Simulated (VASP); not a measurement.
# MgO (Fm-3m) in VASP: elastic constants with r2SCAN

Aim: the elastic constants of MgO with r2SCAN.

All numbers are computed with VASP 6.6.1; they aren't measurements. Logs are shortened: lines on timing, memory, paths and dates and some standing lists are left out, and cuts for length are marked.

## 1. The cell of the first run

The structure is cubic, space group Fm-3m (No. 225). Conventional cell: a = 4.204 Å, b = 4.204 Å, c = 4.204 Å, α = 90.00°, β = 90.00°, γ = 90.00°. Within 2.8 Å of Mg (site symmetry m-3m) lie 6 O at 2.10 Å. O (site symmetry m-3m) has 6 Mg at 2.10 Å within 2.8 Å.

## 2. Elastic constants, r2SCAN

INCAR

```
SYSTEM = MgO
  PREC = Accurate
  ENCUT = 600
  EDIFF = 1E-8
  ISMEAR = 0
  SIGMA = 0.01
  LREAL = .False.
  LASPH = .True.
  NELM = 100
  ALGO = Normal
  ISIF = 3
  LWAVE = .False.
  LCHARG = .False.
  METAGGA = R2SCAN
  LMIXTAU = .True.
  IBRION = 6
  NFREE = 2
  POTIM = 0.015
  NSW = 1
```

KPOINTS

```
Automatic mesh
0
Gamma
  10 10 10
  0 0 0
```

POSCAR

```
MgO
1.0
    0.0000000000      2.1021666359      2.1021666359
    2.1021666359      0.0000000000      2.1021666359
    2.1021666359      2.1021666359      0.0000000000
Mg O
1 1
Direct
    0.0000000000      0.0000000000      0.0000000000
    0.5000000000      0.5000000000      0.5000000000
```

Potentials or basis: VASP PAW PBE potentials, release 64 (Mg, O).

On the command line:

```
> cat potpaw_PBE.64/Mg/POTCAR potpaw_PBE.64/O/POTCAR > POTCAR
> mpirun -np 1 vasp_std > vasp.out
```

OUTCAR:

```text
SYSTEM = MgO
   PREC = Accurate
   ENCUT = 600
   EDIFF = 1E-8
   ISMEAR = 0
   LREAL = .False.
   LASPH = .True.
   NELM = 100
   ISIF = 3
   METAGGA = R2SCAN
   IBRION = 6
   NFREE = 2
   POTIM = 0.015
   NSW = 1

 ion  position               nearest neighbor table
   1  0.000  0.000  0.000-   2 2.10   2 2.10   2 2.10   2 2.10   2 2.10   2 2.10
   2  0.500  0.500  0.500-   1 2.10   1 2.10   1 2.10   1 2.10   1 2.10   1 2.10

  LATTYP: Found a face centered cubic cell.
 ALAT       =     4.2043332718

  Lattice vectors:

 A1 = (   0.0000000000,   2.1021666359,   2.1021666359)
 A2 = (   2.1021666359,   0.0000000000,   2.1021666359)
 A3 = (   2.1021666359,   2.1021666359,   0.0000000000)

Analysis of symmetry for initial positions (statically):
=====================================================================
 Subroutine PRICEL returns:
 Original cell was already a primitive cell.

 Routine SETGRP: Setting up the symmetry group for a
 face centered cubic supercell.

 Subroutine GETGRP returns: Found 48 space group operations
 (whereof 48 operations were pure point group operations)
 out of a pool of 48 trial point group operations.

The static configuration has the point symmetry O_h .

Analysis of symmetry for dynamics (positions and initial velocities):
=====================================================================
 Subroutine PRICEL returns:
 Original cell was already a primitive cell.

 Routine SETGRP: Setting up the symmetry group for a
 face centered cubic supercell.

 Subroutine GETGRP returns: Found 48 space group operations
 (whereof 48 operations were pure point group operations)
 out of a pool of 48 trial point group operations.

The dynamic configuration has the point symmetry O_h .

 Subroutine INISYM returns: Found 48 space group operations
 (whereof 48 operations are pure point group operations),
 and found     1 'primitive' translations

----------------------------------------------------------------------------------------

                                     Primitive cell

  volume of cell :      18.5794

  direct lattice vectors                    reciprocal lattice vectors
     0.000000000  2.102166636  2.102166636    -0.237849841  0.237849841  0.237849841
     2.102166636  0.000000000  2.102166636     0.237849841 -0.237849841  0.237849841
     2.102166636  2.102166636  0.000000000     0.237849841  0.237849841 -0.237849841

  length of vectors
     2.972912567  2.972912567  2.972912567     0.411968009  0.411968009  0.411968009

  position of ions in fractional coordinates (direct lattice)
     0.000000000  0.000000000  0.000000000
     0.500000000  0.500000000  0.500000000

  ion indices of the primitive-cell ions
   primitive index   ion index
                 1           1
                 2           2

----------------------------------------------------------------------------------------

 KPOINTS: Automatic mesh

Automatic generation of k-mesh.
 Grid dimensions read from file:
 generate k-points for:   10   10   10

 Generating k-lattice:

  Cartesian coordinates                     Fractional coordinates (reciprocal lattice)
    -0.023784984  0.023784984  0.023784984     0.100000000  0.000000000  0.000000000
     0.023784984 -0.023784984  0.023784984     0.000000000  0.100000000  0.000000000
     0.023784984  0.023784984 -0.023784984     0.000000000  0.000000000  0.100000000

  Length of vectors
     0.041196801  0.041196801  0.041196801

  Shift w.r.t. Gamma in fractional coordinates (k-lattice)
     0.000000000  0.000000000  0.000000000

 Subroutine IBZKPT returns following result:
 ===========================================

 Found     47 irreducible k-points:

 Following reciprocal coordinates:
            Coordinates               Weight
  0.000000  0.000000  0.000000      1.000000
  0.100000  0.000000  0.000000      8.000000
  0.200000  0.000000  0.000000      8.000000
  0.300000  0.000000  0.000000      8.000000
[... 55 lines left out ...]
   EFERMI_NEDOS =   21; number of points for ismear=-14 and -15
   IALGO  =     38    algorithm
   IMIX   =      4    mixing-type and parameters
     AMIX     =   0.40;   BMIX     =  1.00
     AMIX_MAG =   1.60;   BMIX_MAG =  1.00
  volume/ion in A,a.u.               =       9.29        62.69
  Fermi-wavevector in a.u.,A,eV,Ry     =   1.236216  2.336109 20.792831  1.528230
  Thomas-Fermi vector in A             =   2.370834
   LORBIT       =      0    0 simple, 1 ext, 2 COOP (PROOUT), +10 PAW based schemes
   METAGGA = R2SCAN    functional components
   LHFCALC =     F    Hartree Fock is set to
   AEXX    =    0.0000 exact exchange contribution
   IVDW    =     0    specifies the selected vdW correction
   LEPSILON=     F    determine dielectric tensor
   LRPA    =     F    only Hartree local field effects (RPA)
 finite differences with symmetry
 non-spin polarized calculation
 Gauss-broadening in eV      SIGMA  =   0.01
  energy-cutoff  :      600.00
  volume of cell :       18.58
 maximum number of plane-waves:       636
   NGX = 11   NGY = 11   NGZ = 11

--------------------------------------- Ionic step        1  -------------------------------------------

 number of electron       8.0000004 magnetization

 Free energy of the ion-electron system (eV)
  ---------------------------------------------------
  ext. energy  EPLUGINS =         0.00000000
  ---------------------------------------------------
  free energy    TOTEN  =       -16.16496464 eV

  energy without entropy =      -16.16496464  energy(sigma->0) =      -16.16496464

------------------------ aborting loop because EDIFF is reached ----------------------------------------

  FORCE on cell =-STRESS in cart. coord.  units (eV):
  Direction    XX          YY          ZZ          XY          YZ          ZX
  --------------------------------------------------------------------------------------
  -------------------------------------------------------------------------------------
  Total       -0.1579068     -0.1579068     -0.1579068      0.0000000     -0.0000000      0.0000000
  in kB      -13.6169549    -13.6169549    -13.6169549      0.0000000     -0.0000000      0.0000000
  external PRESSURE =     -13.6169549 kB  Pullay stress =       0.0000000 kB
[... 89 lines left out ...]
  FREE ENERGIE OF THE ION-ELECTRON SYSTEM (eV)
  ---------------------------------------------------
  free  energy   TOTEN  =       -16.1630584624 eV

  energy  without entropy=      -16.1630584624  energy(sigma->0) =      -16.16305846

[... ionic steps 4 to 14 ...]

--------------------------------------- Ionic step       15  -------------------------------------------

 number of electron       8.0000004 magnetization

------------------------ aborting loop because EDIFF is reached ----------------------------------------
[... 67 lines left out ...]
--------------------------------------- Ionic step       17  -------------------------------------------

 number of electron       8.0000002 magnetization

 Free energy of the ion-electron system (eV)
  ---------------------------------------------------
  ext. energy  EPLUGINS =         0.00000000
  ---------------------------------------------------
  free energy    TOTEN  =       -16.16433220 eV

  energy without entropy =      -16.16433220  energy(sigma->0) =      -16.16433220

 E-fermi :   2.9542     XC(G=0): -11.6216

 val. band max:        2.8141785975   @ k =   0.0000   0.0000   0.0000
 cond. band min:       8.4768905026   @ k =   0.0000   0.0000   0.0000
 fundamental gap:      5.6627119051
 Fermi energy:         2.9542442657

 k-point     1 :       0.0000    0.0000    0.0000
  band No.  band energies     occupation
      1     -15.4135      2.00000
      2       2.8139      2.00000
      3       2.8142      2.00000
      4       2.8142      2.00000
      5       8.4769      0.00000
      6      19.6844      0.00000
      7      19.6848      0.00000
      8      19.6849      0.00000
[... 243 lines left out ...]
 k-point    24 :       0.4000    0.3000    0.0000
  band No.  band energies     occupation
      1     -14.1968      2.00000
      2      -0.7809      2.00000
      3       1.4879      2.00000
      4       1.7029      2.00000
      5      13.4483      0.00000
      6      13.9823      0.00000
      7      17.6477      0.00000
      8      22.3620      0.00000

 [... further k-points ...]

------------------------ aborting loop because EDIFF is reached ----------------------------------------

  FORCE on cell =-STRESS in cart. coord.  units (eV):
  Direction    XX          YY          ZZ          XY          YZ          ZX
  --------------------------------------------------------------------------------------
  -------------------------------------------------------------------------------------
  Total       -0.1489765     -0.1585856     -0.1585856     -0.0000000      0.0000000      0.0000000
  in kB      -12.8468567    -13.6754889    -13.6754889     -0.0000000      0.0000000      0.0000000
  external PRESSURE =     -13.3992782 kB  Pullay stress =       0.0000000 kB
[... 17 lines left out ...]
  FREE ENERGIE OF THE ION-ELECTRON SYSTEM (eV)
  ---------------------------------------------------
  free  energy   TOTEN  =       -16.1643321998 eV

  energy  without entropy=      -16.1643321998  energy(sigma->0) =      -16.16433220

 INTERNAL STRAIN TENSORS FROM STRAINED CELLS
 ============================================

 INTERNAL STRAIN TENSOR FOR ION    1 for displacements in x,y,z  (eV/Angst):
          X           Y           Z          XY          YZ          ZX
  --------------------------------------------------------------------------------
  x    -0.00000     0.00000    -0.00000    -0.00000     0.00000     0.00000
  y    -0.00000     0.00000    -0.00000     0.00000    -0.00000     0.00000
  z    -0.00000    -0.00000     0.00000    -0.00000     0.00000     0.00000

 INTERNAL STRAIN TENSORS FROM DISPLACED ATOMS
 ============================================

 INTERNAL STRAIN TENSOR FOR ION    1 for displacements in x,y,z  (eV/Angst):
          X           Y           Z          XY          YZ          ZX
  --------------------------------------------------------------------------------
  x     0.00000     0.00000     0.00000     0.00000     0.00000     0.00000
  y     0.00000     0.00000     0.00000     0.00000     0.00000     0.00000
  z     0.00000     0.00000     0.00000     0.00000     0.00000     0.00000

 INTERNAL STRAIN TENSOR FOR ION    2 for displacements in x,y,z  (eV/Angst):
          X           Y           Z          XY          YZ          ZX
  --------------------------------------------------------------------------------
  x     0.00000     0.00000     0.00000     0.00000     0.00000     0.00000
  y     0.00000     0.00000     0.00000     0.00000     0.00000     0.00000
  z     0.00000     0.00000     0.00000     0.00000     0.00000     0.00000

 Eigenvectors and eigenvalues of the dynamical matrix
 ----------------------------------------------------

   1 f  =   12.014894 THz    75.491805 2PiTHz  400.773722 cm-1    49.689586 meV
             X         Y         Z           dx          dy          dz
      0.000000  0.000000  0.000000     0.625537   -0.000000   -0.000000
      2.102167  2.102167  2.102167    -0.780195    0.000000    0.000000
[... 21 lines left out ...]
   6 f/i=    0.069787 THz     0.438482 2PiTHz    2.327829 cm-1     0.288614 meV
             X         Y         Z           dx          dy          dz
      0.000000  0.000000  0.000000    -0.512901    0.545900   -0.218242
      2.102167  2.102167  2.102167    -0.411229    0.437686   -0.174980

--------------------------------------------------------------------------------------------------------

 ELASTIC MODULI CONTR FROM IONIC RELAXATION (kBar)
 Direction    XX          YY          ZZ          XY          YZ          ZX
 --------------------------------------------------------------------------------
 XX           0.0000      0.0000      0.0000      0.0000      0.0000      0.0000
 YY           0.0000      0.0000      0.0000      0.0000      0.0000      0.0000
 ZZ           0.0000      0.0000      0.0000      0.0000      0.0000      0.0000
 XY           0.0000      0.0000      0.0000      0.0000      0.0000      0.0000
 YZ           0.0000      0.0000      0.0000      0.0000      0.0000      0.0000
 ZX           0.0000      0.0000      0.0000      0.0000      0.0000      0.0000
 --------------------------------------------------------------------------------

 TOTAL ELASTIC MODULI (kBar)
 Direction    XX          YY          ZZ          XY          YZ          ZX
 --------------------------------------------------------------------------------
 XX        3102.5464    946.8851    946.8851     -0.0000      0.0000      0.0000
 YY         946.8851   3102.5464    946.8851     -0.0000      0.0000     -0.0000
 ZZ         946.8851    946.8851   3102.5464     -0.0000     -0.0000     -0.0000
 XY          -0.0000     -0.0000     -0.0000   1576.5302      0.0000      0.0000
 YZ           0.0000      0.0000     -0.0000      0.0000   1576.5302      0.0000
 ZX           0.0000     -0.0000     -0.0000      0.0000      0.0000   1576.5302
 --------------------------------------------------------------------------------
```

Wall time 16 min (1 thread of AMD EPYC 9R45 (Zen 5), shared host); peak memory 0.21 GiB.

What came out:

* Elastic constants C11, C12, C44: 309, 93, 158 GPa
* Voigt bulk modulus: 165 GPa
* Highest phonon frequency at Γ, LO-TO splitting left out: 401 cm⁻¹

Phonon frequencies in cm⁻¹ (negative: imaginary):
| q point | frequencies |
| --- | --- |
| (0.000, 0.000, 0.000) | -2 -2 -2 401 401 401 |

Elastic tensor in Voigt notation (GPa, in the Cartesian axes of the cell as first typed):
```
309  93  93   0   0   0
 93 309  93   0   0   0
 93  93 309   0   0   0
  0   0   0 158   0   0
  0   0   0   0 158   0
  0   0   0   0   0 158
```

Clamped-ion elastic tensor (GPa):
```
309  93  93   0   0   0
 93 309  93   0   0   0
 93  93 309   0   0   0
  0   0   0 158   0   0
  0   0   0   0 158   0
  0   0   0   0   0 158
```

On the elastic constants: the cell is under a tension of 1.4 GPa (a pressure of −1.4 GPa), the mean of the first three numbers on OUTCAR's first "in kB" line. VASP's IBRION = 6 tables leave the pressure out of the nine constants of the upper-left block (C11, C12, …, C33). This is a convention, and it matters only for a stressed cell: the moduli and the test of stability need the slopes of stress against strain, which include it. So 1.4 GPa was taken from those nine, and the others, such as C44, are unchanged. That makes C11 309 GPa in place of 310, and the Voigt bulk modulus 165 GPa in place of 167. The table in the OUTCAR excerpt is as VASP printed it.

Caveat: the cell is under stress, which shifts elastic constants; the PAW data sets were made with another functional, which shifts forces and pressure a little.
